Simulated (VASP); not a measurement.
# Ta5Cu (P-43m) in VASP: single point with PBE

Aim: the single point of Ta5Cu with PBE.

All numbers are computed with VASP 6.6.1; they aren't measurements. Logs are shortened: lines on timing, memory, paths and dates and some standing lists are left out, and cuts for length are marked.

### Step 1. The cell of the first run

It takes space group P-43m (No. 215, cubic). Conventional cell: a = 5.357 Å, b = 5.357 Å, c = 5.357 Å, α = 90.00°, β = 90.00°, γ = 90.00°. Within 3.0 Å of Ta (site symmetry 3m) lie 1 Cu at 2.23 Å and 1 Ta at 2.41 Å. Ta (site symmetry -43m) has 4 Ta at 2.41 Å within 3.2 Å. Cu (site symmetry -43m) has 4 Ta at 2.23 Å within 3.0 Å.

The cell was generated, and may not be a known phase.

### Step 2. Single point, PBE

INCAR reads:

```
  ALGO = Normal
  EDIFF = 1E-6
  ENCUT = 600
  GGA = PE
  GGA_COMPAT = F
  ISIF = 2
  ISMEAR = 0
  LASPH = T
  LCHARG = F
  LREAL = F
  LWAVE = F
  NBANDS = 42
  NELM = 120
  PREC = Accurate
  SIGMA = 0.2
```

KPOINTS reads:

```
k-points
0
Gamma
  4 4 4
```

POSCAR reads:

```
Ta5Cu
1.0
    5.3566085849      0.0000000000      0.0000000000
    0.0000000000      5.3566085849      0.0000000000
    0.0000000000      0.0000000000      5.3566085849
Ta Cu
5 1
Direct
    0.7595207890      0.7595207890      0.7595207890
    0.2404792110      0.2404792110      0.7595207890
    0.2404792110      0.7595207890      0.2404792110
    0.7595207890      0.2404792110      0.2404792110
    0.5000000000      0.5000000000      0.5000000000
    0.0000000000      0.0000000000      0.0000000000
```

Potentials or basis: VASP PAW PBE potentials, release 64 (Ta_pv, Cu).

Started as:

```console
cat potpaw_PBE.64/Ta_pv/POTCAR potpaw_PBE.64/Cu/POTCAR > POTCAR
mpirun -np 1 vasp_std > vasp.out
```

OUTCAR:

```text
EDIFF = 1E-6
   ENCUT = 600
   GGA = PE
   ISIF = 2
   ISMEAR = 0
   LASPH = T
   LREAL = F
   NELM = 120
   PREC = Accurate

 ion  position               nearest neighbor table
   1  0.760  0.760  0.760-   6 2.23   5 2.41
   2  0.240  0.240  0.760-   6 2.23   5 2.41
   3  0.240  0.760  0.240-   6 2.23   5 2.41
   4  0.760  0.240  0.240-   6 2.23   5 2.41
   5  0.500  0.500  0.500-   1 2.41   2 2.41   3 2.41   4 2.41
   6  0.000  0.000  0.000-   1 2.23   2 2.23   3 2.23   4 2.23

  LATTYP: Found a simple cubic cell.
 ALAT       =     5.3566085849

  Lattice vectors:

 A1 = (   5.3566085849,   0.0000000000,   0.0000000000)
 A2 = (   0.0000000000,   5.3566085849,   0.0000000000)
 A3 = (   0.0000000000,   0.0000000000,   5.3566085849)

Analysis of symmetry for initial positions (statically):
=====================================================================
 Subroutine PRICEL returns:
 Original cell was already a primitive cell.

 Routine SETGRP: Setting up the symmetry group for a
 simple cubic supercell.

 Subroutine GETGRP returns: Found 24 space group operations
 (whereof 24 operations were pure point group operations)
 out of a pool of 48 trial point group operations.

The static configuration has the point symmetry T_d .

Analysis of symmetry for dynamics (positions and initial velocities):
=====================================================================
 Subroutine PRICEL returns:
 Original cell was already a primitive cell.

 Routine SETGRP: Setting up the symmetry group for a
 simple cubic supercell.

 Subroutine GETGRP returns: Found 24 space group operations
 (whereof 24 operations were pure point group operations)
 out of a pool of 48 trial point group operations.

The dynamic configuration has the point symmetry T_d .

 Subroutine INISYM returns: Found 24 space group operations
 (whereof 24 operations are pure point group operations),
 and found     1 'primitive' translations

----------------------------------------------------------------------------------------

                                     Primitive cell

  volume of cell :     153.6985

  direct lattice vectors                    reciprocal lattice vectors
     5.356608585  0.000000000  0.000000000     0.186685285  0.000000000  0.000000000
     0.000000000  5.356608585  0.000000000     0.000000000  0.186685285  0.000000000
     0.000000000  0.000000000  5.356608585     0.000000000  0.000000000  0.186685285

  length of vectors
     5.356608585  5.356608585  5.356608585     0.186685285  0.186685285  0.186685285

  position of ions in fractional coordinates (direct lattice)
     0.759520789  0.759520789  0.759520789
     0.240479211  0.240479211  0.759520789
     0.240479211  0.759520789  0.240479211
     0.759520789  0.240479211  0.240479211
     0.500000000  0.500000000  0.500000000
     0.000000000  0.000000000  0.000000000

  ion indices of the primitive-cell ions
   primitive index   ion index
                 1           1
                 2           2
                 3           3
                 4           4
                 5           5
                 6           6

----------------------------------------------------------------------------------------

 KPOINTS: k-points

Automatic generation of k-mesh.
 Grid dimensions read from file:
 generate k-points for:    4    4    4

 Generating k-lattice:

  Cartesian coordinates                     Fractional coordinates (reciprocal lattice)
     0.046671321  0.000000000  0.000000000     0.250000000  0.000000000  0.000000000
     0.000000000  0.046671321  0.000000000     0.000000000  0.250000000  0.000000000
     0.000000000  0.000000000  0.046671321     0.000000000  0.000000000  0.250000000

  Length of vectors
     0.046671321  0.046671321  0.046671321

  Shift w.r.t. Gamma in fractional coordinates (k-lattice)
     0.000000000  0.000000000  0.000000000

 Subroutine IBZKPT returns following result:
 ===========================================

 Found     10 irreducible k-points:

 Following reciprocal coordinates:
            Coordinates               Weight
  0.000000  0.000000  0.000000      1.000000
  0.250000  0.000000  0.000000      6.000000
  0.500000  0.000000  0.000000      3.000000
  0.250000  0.250000  0.000000     12.000000
  0.500000  0.250000  0.000000     12.000000
  0.500000  0.500000  0.000000      3.000000
  0.250000  0.250000  0.250000      8.000000
  0.500000  0.250000  0.250000     12.000000
  0.500000  0.500000  0.250000      6.000000
  0.500000  0.500000  0.500000      1.000000
   k-points           NKPTS =     10   k-points in BZ     NKDIM =     10   number of bands    NBANDS=     42
   number of dos      NEDOS =    301   number of ions     NIONS =      6
   total plane-waves  NPLWV = 110592
   dimension x,y,z NGX =    48 NGY =   48 NGZ =   48
   dimension x,y,z NGXF=    96 NGYF=   96 NGZF=   96
   ions per type =               5   1
   NGX,Y,Z   is equivalent  to a cutoff of  14.90, 14.90, 14.90 a.u.
   NGXF,Y,Z  is equivalent  to a cutoff of  29.79, 29.79, 29.79 a.u.
 SYSTEM =  unknown system
   PREC   = accura    normal or accurate (medium, high low for compatibility)
   ISTART =      0    job   : 0-new  1-cont  2-samecut
   ICHARG =      2    charge: 1-file 2-atom 10-const
   ISPIN  =      1    spin polarized calculation?
   LNONCOLLINEAR =      F non collinear calculations
   LSORBIT =      F    spin-orbit coupling
   LASPH  =      T    aspherical Exc in radial PAW
   ENCUT  =  600.0 eV  44.10 Ry    6.64 a.u.  10.70 10.70 10.70*2*pi/ulx,y,z
   NELM   =    120;   NELMIN=  2; NELMDL= -5     # of ELM steps
   EDIFF  = 0.1E-05   stopping-criterion for ELM
   LREAL  =      F    real-space projection
   EDIFFG = 0.1E-04   stopping-criterion for IOM
   NSW    =      0    number of steps for IOM
   IBRION =     -1    ionic relax: 0-MD 1-quasi-New 2-CG
   NFREE  =      0    steps in history (QN), initial steepest desc. (CG)
   ISIF   =      2    stress and relaxation
   ISYM   =      2    0-nonsym 1-usesym 2-fastsym
   POTIM  = 0.5000    time-step for ionic-motion
   TEBEG  =    0.0;   TEEND  =   0.0 temperature during run
   PSTRESS=    0.0 pullay stress
   NELECT =      66.0000    total number of electrons
   NUPDOWN=      -1.0000    fix difference up-down
   EMIN   =  10.00;   EMAX   =-10.00  energy-range for DOS
   EFERMI =   0.00;   METHOD = LEGACY
   ISMEAR =     0;   SIGMA  =   0.20  broadening in eV -4-tet -1-fermi 0-gaus
   EFERMI_NEDOS =   21; number of points for ismear=-14 and -15
   IALGO  =     38    algorithm
   IMIX   =      4    mixing-type and parameters
     AMIX     =   0.40;   BMIX     =  1.00
     AMIX_MAG =   1.60;   BMIX_MAG =  1.00
  volume/ion in A,a.u.               =      25.62       172.87
  Fermi-wavevector in a.u.,A,eV,Ry     =   1.235093  2.333987 20.755062  1.525454
  Thomas-Fermi vector in A             =   2.369756
   LORBIT       =      0    0 simple, 1 ext, 2 COOP (PROOUT), +10 PAW based schemes
   GGA     = PE    functional components
   LHFCALC =     F    Hartree Fock is set to
   AEXX    =    0.0000 exact exchange contribution
   IVDW    =     0    specifies the selected vdW correction
   LEPSILON=     F    determine dielectric tensor
   LRPA    =     F    only Hartree local field effects (RPA)
 non-spin polarized calculation
 Gauss-broadening in eV      SIGMA  =   0.20
  energy-cutoff  :      600.00
  volume of cell :      153.70
 maximum number of plane-waves:      5142
 NGX is ok and might be reduce to    48

 number of electron      65.9999993 magnetization

 Free energy of the ion-electron system (eV)
  ---------------------------------------------------
  ext. energy  EPLUGINS =         0.00000000
  ---------------------------------------------------
  free energy    TOTEN  =       -45.56977161 eV

  energy without entropy =      -45.43878450  energy(sigma->0) =      -45.50427806

 E-fermi :   2.9610     XC(G=0): -10.3461

 val. band max:        2.9419712152   @ k =   0.5000   0.0000   0.0000
 cond. band min:       2.9729722997   @ k =   0.5000   0.5000   0.2500
 fundamental gap:      0.0310010845
 Fermi energy:         2.9609694461

 k-point     1 :       0.0000    0.0000    0.0000
  band No.  band energies     occupation
      1     -32.5849      2.00000
      2     -32.5849      2.00000
      3     -32.5849      2.00000
      4     -32.2097      2.00000
      5     -32.1685      2.00000
      6     -32.1685      2.00000
[... 34 lines left out ...]
     41       4.6771      0.00000
     42       5.3648      0.00000

 k-point     2 :       0.2500    0.0000    0.0000
  band No.  band energies     occupation
      1     -32.6039      2.00000
      2     -32.5833      2.00000
      3     -32.5833      2.00000
      4     -32.1852      2.00000
      5     -32.1623      2.00000
      6     -32.1603      2.00000
[... 34 lines left out ...]
     41       4.6547      0.00000
     42       4.9613      0.00000

 k-point     3 :       0.5000    0.0000    0.0000
  band No.  band energies     occupation
      1     -32.6209      2.00000
      2     -32.5818      2.00000
      3     -32.5818      2.00000
      4     -32.1630      2.00000
      5     -32.1512      2.00000
      6     -32.1405      2.00000
[... 34 lines left out ...]
     41       4.3374      0.00000
     42       4.5796      0.00000

 k-point     4 :       0.2500    0.2500    0.0000
  band No.  band energies     occupation
      1     -32.6124      2.00000
      2     -32.5835      2.00000
      3     -32.5825      2.00000
      4     -32.1739      2.00000
      5     -32.1576      2.00000
      6     -32.1555      2.00000
[... 34 lines left out ...]
     41       4.5950      0.00000
     42       4.7804      0.00000

 k-point     5 :       0.5000    0.2500    0.0000
  band No.  band energies     occupation
      1     -32.6216      2.00000
      2     -32.5823      2.00000
      3     -32.5820      2.00000
      4     -32.1648      2.00000
      5     -32.1500      2.00000
      6     -32.1453      2.00000
[... 34 lines left out ...]
     41       4.6580      0.00000
     42       4.8205      0.00000

 k-point     6 :       0.5000    0.5000    0.0000
  band No.  band energies     occupation
      1     -32.6226      2.00000
      2     -32.5822      2.00000
      3     -32.5822      2.00000
      4     -32.1673      2.00000
      5     -32.1520      2.00000
      6     -32.1520      2.00000
[... 34 lines left out ...]
     41       4.3214      0.00000
     42       4.5484      0.00000

 k-point     7 :       0.2500    0.2500    0.2500
  band No.  band energies     occupation
      1     -32.6118      2.00000
      2     -32.5843      2.00000
      3     -32.5843      2.00000
      4     -32.1734      2.00000
      5     -32.1553      2.00000
      6     -32.1553      2.00000
[... 34 lines left out ...]
     41       4.3663      0.00000
     42       4.8654      0.00000

 k-point     8 :       0.5000    0.2500    0.2500
  band No.  band energies     occupation
      1     -32.6134      2.00000
      2     -32.5852      2.00000
      3     -32.5834      2.00000
      4     -32.1769      2.00000
      5     -32.1528      2.00000
      6     -32.1516      2.00000
[... 34 lines left out ...]
     41       4.5586      0.00000
     42       4.7878      0.00000

 k-point     9 :       0.5000    0.5000    0.2500
  band No.  band energies     occupation
      1     -32.6065      2.00000
      2     -32.5855      2.00000
      3     -32.5855      2.00000
      4     -32.1907      2.00000
      5     -32.1546      2.00000
      6     -32.1546      2.00000
[... 34 lines left out ...]
     41       4.8302      0.00000
     42       4.8339      0.00000

 k-point    10 :       0.5000    0.5000    0.5000
  band No.  band energies     occupation
      1     -32.5887      2.00000
      2     -32.5887      2.00000
      3     -32.5887      2.00000
      4     -32.2129      2.00000
      5     -32.1565      2.00000
      6     -32.1565      2.00000
[... 34 lines left out ...]
     41       4.7622      0.00000
     42       4.7625      0.00000

------------------------ aborting loop because EDIFF is reached ----------------------------------------

  FORCE on cell =-STRESS in cart. coord.  units (eV):
  Direction    XX          YY          ZZ          XY          YZ          ZX
  --------------------------------------------------------------------------------------
  -------------------------------------------------------------------------------------
  Total        0.9328343      0.9328343      0.9328343     -0.0000000     -0.0000000     -0.0000000
  in kB        9.7240090      9.7240090      9.7240090     -0.0000000     -0.0000000     -0.0000000
  external PRESSURE =       9.7240090 kB  Pullay stress =       0.0000000 kB

 VOLUME and BASIS-vectors are now :
 -----------------------------------------------------------------------------
  energy-cutoff  :      600.00
  volume of cell :      153.70
      direct lattice vectors                 reciprocal lattice vectors
     5.356608585  0.000000000  0.000000000     0.186685285  0.000000000  0.000000000
     0.000000000  5.356608585  0.000000000     0.000000000  0.186685285  0.000000000
     0.000000000  0.000000000  5.356608585     0.000000000  0.000000000  0.186685285

 POSITION                                       TOTAL-FORCE (eV/Angst)
 -----------------------------------------------------------------------------------
      4.06846      4.06846      4.06846         0.016184      0.016184      0.016184
      1.28815      1.28815      4.06846        -0.016184     -0.016184      0.016184
      1.28815      4.06846      1.28815        -0.016184      0.016184     -0.016184
      4.06846      1.28815      1.28815         0.016184     -0.016184     -0.016184
      2.67830      2.67830      2.67830         0.000000      0.000000     -0.000000
      0.00000      0.00000      0.00000         0.000000      0.000000     -0.000000
 -----------------------------------------------------------------------------------
    total drift:                               -0.000000     -0.000000      0.000000

  FREE ENERGIE OF THE ION-ELECTRON SYSTEM (eV)
  ---------------------------------------------------
  free  energy   TOTEN  =       -45.5697716149 eV

  energy  without entropy=      -45.4387845024  energy(sigma->0) =      -45.50427806
```

It took 2.1 min on 1 thread of Intel Xeon (Emerald Rapids), shared host; peak memory 0.34 GiB.

Results:

```yaml
Free_energy: -45.5698 eV
Pressure: 1.0 GPa
Largest_force: 0.028 eV/Å
Band_gap_on_the_k_mesh: zero (bands 33 and 34 overlap by 0.51 eV)
```

Forces in eV/Å, atoms in the order of the input:
```
Ta   0.016  0.016  0.016
Ta  -0.016 -0.016  0.016
Ta  -0.016  0.016 -0.016
Ta   0.016 -0.016 -0.016
Ta   0.000  0.000  0.000
Cu   0.000  0.000  0.000
```

Caveat: spin-orbit coupling is left out, which moves the levels of the heavy elements.

The gap in the log of VASP goes by the Fermi energy; the results here count the filled bands.